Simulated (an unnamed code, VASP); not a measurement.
One calculation of Sc, two programs

INCAR

```
PREC = Accurate
ENCUT = 500
EDIFF = 1E-6
ISMEAR = 1
SIGMA = 0.3
LREAL = F
LASPH = T
NELM = 120
ALGO = Normal
ISIF = 2
LWAVE = F
LCHARG = F
GGA = CA
NBANDS = 18
GGA_COMPAT = F
```

Contents of KPOINTS:

```
regular mesh
0
Gamma
  11 11 6
```

The input POSCAR:

```
Sc
1.0
    3.2269060027      0.0000000000      0.0000000000
   -1.6134530014      2.7945825740      0.0000000000
    0.0000000000      0.0000000000      5.0094253455
Sc
2
Direct
    0.3333333333      0.6666666667      0.2500000000
    0.6666666667      0.3333333333      0.7500000000
```

Input for the unnamed code:

```yaml
crystal:
  lattice:
    - [3.2269060027, 0.0, 0.0]
    - [-1.6134530014, 2.794582574, 0.0]
    - [0.0, 0.0, 5.0094253455]
  atoms:
    - { symbol: Sc, position: [0.3333333333, 0.6666666667, 0.25] }
    - { symbol: Sc, position: [0.6666666667, 0.3333333333, 0.75] }
hamiltonian:
  xc: lda
  pseudopotentials:
    kind: paw
    paw:
      Sc: "pseudopotentials/Sc.paw"
basis:
  ecutwfc: 420
  fft_grid_basis: typed
kpoints:
  mp_grid: { grid: [11, 11, 6], shift: [0, 0, 0] }
magnetization:
  spin_polarized: false
scf:
  occupations: { method: cold, width: 0.3 }
  lower_state_search: "off"
output:
  stress: true
```

Alike in both runs: task single point; functional LDA; k mesh 11 × 11 × 6; no spin polarisation.

|  | VASP | unnamed code |
| --- | --- | --- |
| version | VASP 6.6.1 | unnamed code |
| potentials or method | VASP PAW LDA potentials, release 64 (Sc_sv), cutoff 500 eV | plane waves (420 eV) with PAW, scalar-relativistic |
| occupations | methfessel-paxton of order 1, width 0.3 eV | cold, width 0.3 eV |
| valence electrons in the cell | 22 | 22 |

The unnamed code gave:

| Property | Result |
| --- | --- |
| pressure (GPa) | -0.2 |
| traceless stress, the component that is largest in VASP (GPa) | -0.17 |

Task: Estimate VASP's values.

Result: Pressure (GPa): -0.1; traceless stress, the component that is largest in VASP (GPa): -0.26.

LDA's correlation is that of Perdew and Zunger in VASP and of Perdew and Wang (1992) in the unnamed code.

How long it took:

|  | unnamed code | VASP |
| --- | --- | --- |
| wall time | 0.8 s | not given |
| run on | 2 threads | 1 core |
| processor | Arm Neoverse V2 | Intel Xeon 6975P-C (Granite Rapids) |
| launch command | `dft run input.yaml --threads 2 --pin off --max-ram 5120MiB --backend cpu --events-out ev --progress --plain --runs-dir out` | `mpirun -np 1 vasp_std > vasp.out` |

Each time is that of a single run on a shared host, so it is rough. A run may also have computed things that aren't shown. The unnamed code was a development build.
